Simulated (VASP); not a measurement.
# Mg (P-6m2) in VASP: notebook

Mg is run at these levels: PBE; tasks: single point, relaxation of cell and atoms.

Program: VASP 6.6.1. These are calculated values, not measurements. Logs are shortened: lines on timing, memory, paths and dates and some standing lists are left out, and cuts for length are marked.

## 1. The cell of the first run

Symmetry: P-6m2, No. 187, hexagonal system. Conventional cell: a = 3.109 Å, b = 3.109 Å, c = 11.714 Å, α = 90.00°, β = 90.00°, γ = 120.00°. Within 4.1 Å of Mg (site symmetry -6m2) lie 12 Mg at 3.11 to 3.28 Å. Within 4.1 Å of Mg (site symmetry 3m) lie 10 Mg at 3.11 to 3.28 Å. Mg (site symmetry -6m2) has 8 Mg at 3.11 to 3.12 Å within 4.1 Å.

## 2. Single point, PBE (atoms taken out, then relaxed in part)

Contents of INCAR:

```
SYSTEM = Mg
ALGO = Normal ; EDIFF = 1E-6
ENCUT = 520 ; GGA = PE
ISIF = 2 ; ISMEAR = 0
LASPH = .True. ; LCHARG = .False.
LREAL = .False. ; LWAVE = .False.
NBANDS = 12 ; NELM = 100
PREC = Accurate ; SIGMA = 0.1
```

Contents of KPOINTS:

```
k-points
0
Gamma
  6 6 2
  0 0 0
```

Contents of POSCAR:

```
Mg
1.0
    3.1093217266      0.0000000000      0.0000000000
   -1.5546608633      2.6927516037      0.0000000000
    0.0000000000      0.0000000000     11.7141001457
Mg
4
Direct
    0.6666666667      0.3333333333      0.0000000000
    0.0000000000      0.0000000000      0.7661020815
    0.0000000000      0.0000000000      0.5000000000
    0.0000000000      0.0000000000      0.2338979185
```

Potentials or basis: VASP PAW PBE potentials, release 64 (Mg).

Launch:

```sh
> cat potpaw_PBE.64/Mg/POTCAR > POTCAR
> mpirun -np 1 vasp_std > vasp.out
```

OUTCAR:

```text
SYSTEM = Mg
   EDIFF = 1E-6
   ENCUT = 520
   GGA = PE
   ISIF = 2
   ISMEAR = 0
   LASPH = .True.
   LREAL = .False.
   NELM = 100
   PREC = Accurate

 ion  position               nearest neighbor table
   1  0.667  0.333  0.000-   2 3.28   4 3.28   2 3.28   4 3.28   2 3.28   4 3.28
   2  0.000  0.000  0.766-   3 3.12   1 3.28   1 3.28   1 3.28
   3  0.000  0.000  0.500-   2 3.12   4 3.12
   4  0.000  0.000  0.234-   3 3.12   1 3.28   1 3.28   1 3.28

  LATTYP: Found a hexagonal cell.
 ALAT       =     3.1093217266
 C/A-ratio  =     3.7674133382

  Lattice vectors:

 A1 = (   3.1093217266,   0.0000000000,   0.0000000000)
 A2 = (  -1.5546608633,   2.6927516037,   0.0000000000)
 A3 = (   0.0000000000,   0.0000000000,  11.7141001457)

Analysis of symmetry for initial positions (statically):
=====================================================================
 Subroutine PRICEL returns:
 Original cell was already a primitive cell.

 Routine SETGRP: Setting up the symmetry group for a
 hexagonal supercell.

 Subroutine GETGRP returns: Found 12 space group operations
 (whereof 12 operations were pure point group operations)
 out of a pool of 24 trial point group operations.

The static configuration has the point symmetry D_3h.

Analysis of symmetry for dynamics (positions and initial velocities):
=====================================================================
 Subroutine PRICEL returns:
 Original cell was already a primitive cell.

 Routine SETGRP: Setting up the symmetry group for a
 hexagonal supercell.

 Subroutine GETGRP returns: Found 12 space group operations
 (whereof 12 operations were pure point group operations)
 out of a pool of 24 trial point group operations.

The dynamic configuration has the point symmetry D_3h.

 Subroutine INISYM returns: Found 12 space group operations
 (whereof 12 operations are pure point group operations),
 and found     1 'primitive' translations

----------------------------------------------------------------------------------------

                                     Primitive cell

  volume of cell :      98.0778

  direct lattice vectors                    reciprocal lattice vectors
     3.109321727  0.000000000  0.000000000     0.321613550  0.185683670  0.000000000
    -1.554660863  2.692751604  0.000000000     0.000000000  0.371367340  0.000000000
     0.000000000  0.000000000 11.714100146     0.000000000  0.000000000  0.085367206

  length of vectors
     3.109321727  3.109321727 11.714100146     0.371367340  0.371367340  0.085367206

  position of ions in fractional coordinates (direct lattice)
     0.666666667  0.333333333  0.000000000
     0.000000000  0.000000000  0.766102082
     0.000000000  0.000000000  0.500000000
     0.000000000  0.000000000  0.233897918

  ion indices of the primitive-cell ions
   primitive index   ion index
                 1           1
                 2           2
                 3           3
                 4           4

----------------------------------------------------------------------------------------

 KPOINTS: k-points

Automatic generation of k-mesh.
 Grid dimensions read from file:
 generate k-points for:    6    6    2

 Generating k-lattice:

  Cartesian coordinates                     Fractional coordinates (reciprocal lattice)
     0.053602258  0.030947278  0.000000000     0.166666667 -0.000000000  0.000000000
     0.000000000  0.061894557  0.000000000     0.000000000  0.166666667  0.000000000
     0.000000000  0.000000000  0.042683603     0.000000000  0.000000000  0.500000000

  Length of vectors
     0.061894557  0.061894557  0.042683603

  Shift w.r.t. Gamma in fractional coordinates (k-lattice)
     0.000000000  0.000000000  0.000000000

 Subroutine IBZKPT returns following result:
 ===========================================

 Found     14 irreducible k-points:

 Following reciprocal coordinates:
            Coordinates               Weight
  0.000000  0.000000  0.000000      1.000000
  0.166667  0.000000  0.000000      6.000000
  0.333333 -0.000000  0.000000      6.000000
  0.500000  0.000000  0.000000      3.000000
  0.166667  0.166667  0.000000      6.000000
  0.333333  0.166667  0.000000     12.000000
  0.333333  0.333333  0.000000      2.000000
  0.000000  0.000000  0.500000      1.000000
  0.166667  0.000000  0.500000      6.000000
  0.333333 -0.000000  0.500000      6.000000
  0.500000  0.000000  0.500000      3.000000
  0.166667  0.166667  0.500000      6.000000
  0.333333  0.166667  0.500000     12.000000
  0.333333  0.333333  0.500000      2.000000
   k-points           NKPTS =     14   k-points in BZ     NKDIM =     14   number of bands    NBANDS=     12
   number of dos      NEDOS =    301   number of ions     NIONS =      4
   total plane-waves  NPLWV =  51840
   dimension x,y,z NGX =    24 NGY =   24 NGZ =   90
   dimension x,y,z NGXF=    48 NGYF=   48 NGZF=  180
   ions per type =               4
   NGX,Y,Z   is equivalent  to a cutoff of  12.83, 12.83, 12.77 a.u.
   NGXF,Y,Z  is equivalent  to a cutoff of  25.66, 25.66, 25.55 a.u.
 SYSTEM =  Mg
   PREC   = accura    normal or accurate (medium, high low for compatibility)
   ISTART =      0    job   : 0-new  1-cont  2-samecut
   ICHARG =      2    charge: 1-file 2-atom 10-const
   ISPIN  =      1    spin polarized calculation?
   LNONCOLLINEAR =      F non collinear calculations
   LSORBIT =      F    spin-orbit coupling
   LASPH  =      T    aspherical Exc in radial PAW
   ENCUT  =  520.0 eV  38.22 Ry    6.18 a.u.   5.78  5.78 21.78*2*pi/ulx,y,z
   NELM   =    100;   NELMIN=  2; NELMDL= -5     # of ELM steps
   EDIFF  = 0.1E-05   stopping-criterion for ELM
   LREAL  =      F    real-space projection
   EDIFFG = 0.1E-04   stopping-criterion for IOM
   NSW    =      0    number of steps for IOM
   IBRION =     -1    ionic relax: 0-MD 1-quasi-New 2-CG
   NFREE  =      0    steps in history (QN), initial steepest desc. (CG)
   ISIF   =      2    stress and relaxation
   ISYM   =      2    0-nonsym 1-usesym 2-fastsym
   POTIM  = 0.5000    time-step for ionic-motion
   TEBEG  =    0.0;   TEEND  =   0.0 temperature during run
   PSTRESS=    0.0 pullay stress
   NELECT =       8.0000    total number of electrons
   NUPDOWN=      -1.0000    fix difference up-down
   EMIN   =  10.00;   EMAX   =-10.00  energy-range for DOS
   EFERMI =   0.00;   METHOD = LEGACY
   ISMEAR =     0;   SIGMA  =   0.10  broadening in eV -4-tet -1-fermi 0-gaus
   EFERMI_NEDOS =   21; number of points for ismear=-14 and -15
   IALGO  =     38    algorithm
   IMIX   =      4    mixing-type and parameters
     AMIX     =   0.40;   BMIX     =  1.00
     AMIX_MAG =   1.60;   BMIX_MAG =  1.00
  volume/ion in A,a.u.               =      24.52       165.47
  Fermi-wavevector in a.u.,A,eV,Ry     =   0.709983  1.341673  6.858366  0.504076
  Thomas-Fermi vector in A             =   1.796709
   LORBIT       =      0    0 simple, 1 ext, 2 COOP (PROOUT), +10 PAW based schemes
   GGA     = PE    functional components
   LHFCALC =     F    Hartree Fock is set to
   AEXX    =    0.0000 exact exchange contribution
   IVDW    =     0    specifies the selected vdW correction
   LEPSILON=     F    determine dielectric tensor
   LRPA    =     F    only Hartree local field effects (RPA)
 non-spin polarized calculation
 Gauss-broadening in eV      SIGMA  =   0.10
  energy-cutoff  :      520.00
  volume of cell :       98.08
 maximum number of plane-waves:      2660
 NGX is ok and might be reduce to    24
   NGX = 11   NGY = 11   NGZ = 43

 number of electron       8.0000000 magnetization

 Free energy of the ion-electron system (eV)
  ---------------------------------------------------
  ext. energy  EPLUGINS =         0.00000000
  ---------------------------------------------------
  free energy    TOTEN  =        -5.50879984 eV

  energy without entropy =       -5.49757956  energy(sigma->0) =       -5.50318970

 E-fermi :   2.2473     XC(G=0):  -8.2700

 val. band max:        2.2417406668   @ k =   0.3333   0.3333   0.0000
 cond. band min:       2.2713214165   @ k =   0.3333   0.3333   0.5000
 fundamental gap:      0.0295807496
 Fermi energy:         2.2472746449

 k-point     1 :       0.0000    0.0000    0.0000
  band No.  band energies     occupation
      1      -4.4448      2.00000
      2      -3.2960      2.00000
      3      -3.2244      2.00000
      4      -0.2246      2.00000
      5       0.1357      2.00000
      6       5.0848      0.00000
      7       5.1283      0.00000
      8      11.4752      0.00000
      9      12.2692      0.00000
     10      14.2694      0.00000
     11      14.2695      0.00000
     12      14.5402      0.00000

 k-point     2 :       0.1667    0.0000    0.0000
  band No.  band energies     occupation
      1      -3.8688      2.00000
      2      -2.7254      2.00000
      3      -2.6531      2.00000
      4       0.3432      2.00000
      5       0.6720      2.00000
      6       5.5860      0.00000
      7       5.6161      0.00000
      8       9.2708      0.00000
      9      10.3239      0.00000
     10      10.3526      0.00000
     11      11.7934      0.00000
     12      12.0952      0.00000

 k-point     3 :       0.3333   -0.0000    0.0000
  band No.  band energies     occupation
      1      -2.1616      2.00000
      2      -1.0356      2.00000
      3      -0.9606      2.00000
      4       1.9707      1.99991
      5       2.2799      0.64413
      6       4.4674      0.00000
      7       5.4311      0.00000
      8       5.6047      0.00000
      9       7.3411      0.00000
     10       7.3490      0.00000
     11       8.4315      0.00000
     12       8.7882      0.00000

 k-point     4 :       0.5000    0.0000    0.0000
  band No.  band energies     occupation
      1       0.5393      2.00000
      2       0.6575      2.00000
      3       1.4532      2.00000
      4       1.7296      2.00000
      5       1.9007      2.00000
      6       2.0263      1.99823
      7       4.4073      0.00000
      8       4.7498      0.00000
      9       5.2401      0.00000
     10       5.2937      0.00000
     11       9.2806      0.00000
     12       9.4611      0.00000

 k-point     5 :       0.1667    0.1667    0.0000
  band No.  band energies     occupation
      1      -2.7272      2.00000
      2      -1.5951      2.00000
      3      -1.5211      2.00000
      4       1.4488      2.00000
      5       1.7447      2.00000
      6       6.3101      0.00000
      7       6.4559      0.00000
      8       6.9499      0.00000
      9       7.5186      0.00000
     10       7.8208      0.00000
     11       8.3503      0.00000
     12       8.5841      0.00000
[... 78 lines left out ...]
      1       0.6365      2.00000
      2       0.7824      2.00000
      3       0.9583      2.00000
      4       1.3619      2.00000
      5       2.5202      0.00011
      6       3.1358      0.00000
      7       3.2374      0.00000
      8       3.4430      0.00000
      9       6.9096      0.00000
     10       7.1521      0.00000
     11       7.2258      0.00000
     12       7.3598      0.00000

 k-point    12 :       0.1667    0.1667    0.5000
  band No.  band energies     occupation
      1      -2.6099      2.00000
      2      -2.1941      2.00000
      3      -0.4241      2.00000
      4      -0.0529      2.00000
      5       3.7951      0.00000
      6       3.9487      0.00000
      7       7.0314      0.00000
      8       7.3532      0.00000
      9       7.5318      0.00000
     10       7.6110      0.00000
     11       8.8359      0.00000
     12       9.3999      0.00000

 k-point    13 :       0.3333    0.1667    0.5000
  band No.  band energies     occupation
      1      -0.3765      2.00000
      2       0.0411      2.00000
      3       1.7488      2.00000
      4       2.0421      1.99629
      5       3.0029      0.00000
      6       3.3457      0.00000
      7       4.9107      0.00000
      8       5.2512      0.00000
      9       5.7382      0.00000
     10       6.0459      0.00000
     11       6.5879      0.00000
     12       7.0334      0.00000

 k-point    14 :       0.3333    0.3333    0.5000
  band No.  band energies     occupation
      1       2.2050      1.45016
      2       2.2713      0.73380
      3       2.4350      0.00795
      4       2.5009      0.00033
      5       2.5968      0.00000
      6       3.3358      0.00000
      7       4.0020      0.00000
      8       4.1982      0.00000
      9       4.6247      0.00000
     10       4.8458      0.00000
     11       5.2882      0.00000
     12       5.4856      0.00000

------------------------ aborting loop because EDIFF is reached ----------------------------------------

  FORCE on cell =-STRESS in cart. coord.  units (eV):
  Direction    XX          YY          ZZ          XY          YZ          ZX
  --------------------------------------------------------------------------------------
  -------------------------------------------------------------------------------------
  Total       -0.0235915     -0.0235915     -0.0187625     -0.0000000     -0.0000000     -0.0000000
  in kB       -0.3853849     -0.3853849     -0.3064997     -0.0000000     -0.0000000     -0.0000000
  external PRESSURE =      -0.3590898 kB  Pullay stress =       0.0000000 kB

 VOLUME and BASIS-vectors are now :
 -----------------------------------------------------------------------------
  energy-cutoff  :      520.00
  volume of cell :       98.08
      direct lattice vectors                 reciprocal lattice vectors
     3.109321727  0.000000000  0.000000000     0.321613550  0.185683670  0.000000000
    -1.554660863  2.692751604  0.000000000     0.000000000  0.371367340  0.000000000
     0.000000000  0.000000000 11.714100146     0.000000000  0.000000000  0.085367206

 POSITION                                       TOTAL-FORCE (eV/Angst)
 -----------------------------------------------------------------------------------
      1.55466      0.89758      0.00000         0.000000     -0.000000      0.000000
      0.00000      0.00000      8.97420        -0.000000      0.000000      0.002192
      0.00000      0.00000      5.85705         0.000000     -0.000000      0.000000
      0.00000      0.00000      2.73990        -0.000000      0.000000     -0.002192
 -----------------------------------------------------------------------------------
    total drift:                                0.000000     -0.000000     -0.000000

  FREE ENERGIE OF THE ION-ELECTRON SYSTEM (eV)
  ---------------------------------------------------
  free  energy   TOTEN  =        -5.5087998367 eV

  energy  without entropy=       -5.4975795647  energy(sigma->0) =       -5.50318970
```

Run time: 25 s. Hardware: 1 thread of Intel Xeon 8259CL, shared host; peak memory 0.21 GiB.

What came out:

| Item | Value |
| --- | --- |
| Free energy | -5.5088 eV |
| Pressure | 0.0 GPa |
| Band gap on the k mesh | zero (bands 4 and 5 overlap by 2.80 eV) |

Forces on the atoms (eV/Å):
```
Mg   0.000  0.000  0.000
Mg   0.000  0.000  0.002
Mg   0.000  0.000  0.000
Mg   0.000  0.000 -0.002
```

Caveat: the k points lie up to 0.39 Å⁻¹ apart, too coarse for converged energies and pressures of a metal; the cell differs from its parent crystal (atoms taken out, then relaxed in part).

## 3. Relaxation of cell and atoms, PBE (atoms taken out)

Contents of INCAR:

```
PREC     = Accurate       # precision mode
ENCUT    = 600            # plane-wave cutoff, eV
EDIFF    = 1E-6           # SCF threshold, eV
ISMEAR   = 0              # smearing method
SIGMA    = 0.1            # smearing width, eV
LREAL    = F              # projectors in reciprocal space
LASPH    = T              # aspherical terms in the spheres
NELM     = 80             # most SCF steps
ALGO     = Fast           # electronic algorithm
ISIF     = 3              # what is computed and relaxed
LWAVE    = F              # write WAVECAR
LCHARG   = F              # write CHGCAR
GGA      = PE             # functional
IBRION   = 2              # ionic algorithm
NSW      = 90             # ionic steps
EDIFFG   = -0.0325        # ionic threshold
```

Contents of KPOINTS:

```
regular mesh
0
Gamma
  6 6 2
```

Contents of POSCAR:

```
Mg
1.0
    3.1612845519      0.0000000000      0.0000000000
   -1.5806422760      2.7377527305      0.0000000000
    0.0000000000      0.0000000000     15.1121620080
Mg
4
Direct
    0.6666666667      0.3333333333      0.0000000000
    0.0000000000      0.0000000000      0.8260493765
    0.0000000000      0.0000000000      0.5000000000
    0.0000000000      0.0000000000      0.1739506235
```

Potentials or basis: VASP PAW PBE potentials, release 64 (Mg).

Launch:

```sh
> cat potpaw_PBE.64/Mg/POTCAR > POTCAR
> mpirun -np 1 vasp_std > vasp.out
```

Wall time 13 min (1 thread of Intel Xeon 8259CL, shared host); peak memory 0.31 GiB.

It converged, with:

* Free energy: -5.5089 eV
* Relaxed volume: 24.50 Å³/atom
* Relaxed cell: a = 3.108 Å, b = 3.108 Å, c = 11.715 Å, α = 90.00°, β = 90.00°, γ = 120.00°
* Space group after relaxing (to 0.1 Å): P-6m2 (No. 187)
* Energy gained by relaxing: 149.7 meV/atom
* Ionic steps: 28
* Pressure after relaxing: 0.0 GPa
* Largest force after relaxing: 0.013 eV/Å
* Band gap on the k mesh: zero (bands 4 and 5 overlap by 2.81 eV)

Forces in eV/Å, atoms in the order of the input:
```
Mg   0.000  0.000  0.000
Mg   0.000  0.000  0.013
Mg   0.000  0.000  0.000
Mg   0.000  0.000 -0.013
```

The path:
| step | energy change (eV) | largest force (eV/Å) | pressure (GPa) | volume (Å³) |
| --- | --- | --- | --- | --- |
| 1 | 0.0000 | 0.0289 | -0.91 | 130.79 |
| 2 | -0.0180 | 0.1004 | -0.43 | 127.32 |
| 3 | -0.0264 | 0.1899 | 0.18 | 123.50 |
| 4 | -0.0404 | 0.2383 | 0.12 | 122.45 |
| 5 | -0.0667 | 0.4169 | 0.00 | 119.16 |
| 6 | -0.1021 | 0.6651 | 0.23 | 112.00 |
| 7 | 0.3138 | 1.4660 | 4.72 | 95.27 |
| 8 | -0.0508 | 0.7814 | 0.63 | 111.17 |
| 9 | -0.0584 | 0.7791 | 0.58 | 110.92 |
| 10 | -0.0817 | 0.7650 | 0.45 | 110.16 |
| 11 | -0.1375 | 0.7674 | 0.26 | 108.55 |
| 12 | -0.2037 | 0.7419 | 0.17 | 105.02 |
| 13 | -0.1957 | 0.7089 | 0.39 | 103.45 |
| 14 | -0.2040 | 0.7386 | 0.22 | 104.37 |
| 15 | -0.2563 | 0.6013 | -0.07 | 104.16 |
| 16 | -0.3584 | 0.2511 | -0.80 | 103.54 |
| 17 | -0.4004 | 0.2098 | -1.54 | 102.29 |
| 18 | -0.5399 | 0.2011 | -0.05 | 96.68 |
| 19 | -0.5514 | 0.2089 | 0.41 | 95.39 |
| 20 | -0.5528 | 0.1931 | 1.57 | 92.80 |
| 21 | -0.5553 | 0.2050 | 1.07 | 93.86 |
| 22 | -0.5928 | 0.0895 | 0.43 | 96.39 |
| 23 | -0.5954 | 0.0664 | 0.27 | 97.04 |
| 24 | -0.5956 | 0.0554 | 0.20 | 97.32 |
| 25 | -0.5967 | 0.0604 | -0.04 | 97.98 |
| 26 | -0.5967 | 0.0624 | -0.10 | 98.15 |
| 27 | -0.5976 | 0.0505 | -0.08 | 98.11 |
| 28 | -0.5990 | 0.0133 | -0.03 | 98.00 |

Final structure:
```yaml
crystal:
  lattice:
    - [3.10799, 0.00000, 0.00000]
    - [-1.55399, 2.69160, 0.00000]
    - [0.00000, 0.00000, 11.71540]
  atoms:
    - { symbol: Mg, position: [0.66667, 0.33333, 0.00000] }
    - { symbol: Mg, position: [0.00000, 0.00000, 0.76550] }
    - { symbol: Mg, position: [0.00000, 0.00000, 0.50000] }
    - { symbol: Mg, position: [0.00000, 0.00000, 0.23450] }
```

Levels at points of the mesh, in eV from the Fermi level:
```tsv
k point	band 1	band 2	band 3	band 4	band 5	band 6	band 7	band 8
(0.00, 0.00, 0.00)	-6.69	-5.55	-5.48	-2.48	-2.12	2.83	2.87	9.21
(0.50, 0.00, 0.00)	-1.71	-1.59	-0.79	-0.52	-0.35	-0.22	2.15	2.50
(0.00, 0.00, 0.50)	-6.57	-6.17	-4.35	-3.99	-0.05	0.15	6.05	6.06
(0.50, 0.00, 0.50)	-1.61	-1.46	-1.30	-0.89	0.28	0.88	0.99	1.19
```

Caveat: the k points lie up to 0.39 Å⁻¹ apart in the final cell, too coarse for converged energies and pressures of a metal; the cell differs from its parent crystal (atoms taken out); the volume moved by over 15 % at a fixed basis, so the end points are rough.

(Part 1 of 2 ends here.)
